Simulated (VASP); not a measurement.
Wanted: the native input for a VASP 6.6.1 run.

```yaml
Task: relaxation of cell and atoms
Functional: PBE
Potentials_or_basis: VASP PAW PBE potentials, release 64 (Ge_d, Sb, Te)
Cutoff: 600 eV
k_mesh: 4 × 4 × 4
Occupations: gaussian, width 0.1 eV
Spin: no spin polarisation
Dipole_correction: no
Further_INCAR_settings: ALGO = Normal; EDIFF = 1e-07; IBRION = 2; EDIFFG = -0.04; NSW = 90; ISIF = 3
```

The structure of GeSbTe3 lies in POSCAR:

```
GeSbTe3
1.0
    4.8676460800      0.0000000000      0.0000000000
    0.0000000000      4.8676460800      0.0000000000
    0.0000000000      0.0000000000      6.8068023600
Ge Sb Te
1 1 3
Direct
    0.5000000000      0.5000000000      0.5000000000
    0.0000000000      0.0000000000      0.5000000000
    0.0000000000      0.5000000000      0.5000000000
    0.5000000000      0.0000000000      0.5000000000
    0.5000000000      0.5000000000      0.0000000000
```

The cell was generated, and may not be a known phase.

These files were run (other wordings do the same):

INCAR

```
ALGO = Normal ; EDIFF = 1E-7
EDIFFG = -0.04 ; ENCUT = 600
GGA = PE ; IBRION = 2
ISIF = 3 ; ISMEAR = 0
LASPH = T ; LCHARG = F
LREAL = F ; LWAVE = F
NELM = 100 ; NSW = 90
PREC = Accurate ; SIGMA = 0.1
```

KPOINTS

```
k-points
0
Gamma
  4 4 4
```

Potentials or basis: VASP PAW PBE potentials, release 64 (Ge_d, Sb, Te).

Run with:

```console
$ cat potpaw_PBE.64/Ge_d/POTCAR potpaw_PBE.64/Sb/POTCAR potpaw_PBE.64/Te/POTCAR > POTCAR
$ mpirun -np 1 vasp_std > vasp.out
```

It gave:

* Relaxed volume: 38.20 Å³/atom
* Relaxed cell: a = 5.913 Å, b = 5.913 Å, c = 5.463 Å, α = 90.00°, β = 90.00°, γ = 90.00°
* Space group after relaxing (to 0.1 Å): P4/mmm (No. 123)
* Energy gained by relaxing: 1798.0 meV/atom
* Ionic steps: 10
* Pressure after relaxing: 0.1 GPa
* Band gap on the k mesh: zero (an odd number of electrons rules out a gap without spin polarisation)

Caveat: the volume moved by over 15 % at a fixed basis, so the end points are rough; the highest band is partly filled, so the run has too few bands; spin-orbit coupling is left out, which moves the levels of the heavy elements; an odd number of electrons without spin polarisation forces a metal; a magnetic or distorted state may lie lower.

It took 13 min on 1 thread of Intel(R) Xeon(R) Platinum 8488C (Sapphire Rapids), with other jobs on the host, peak memory 0.36 GiB.
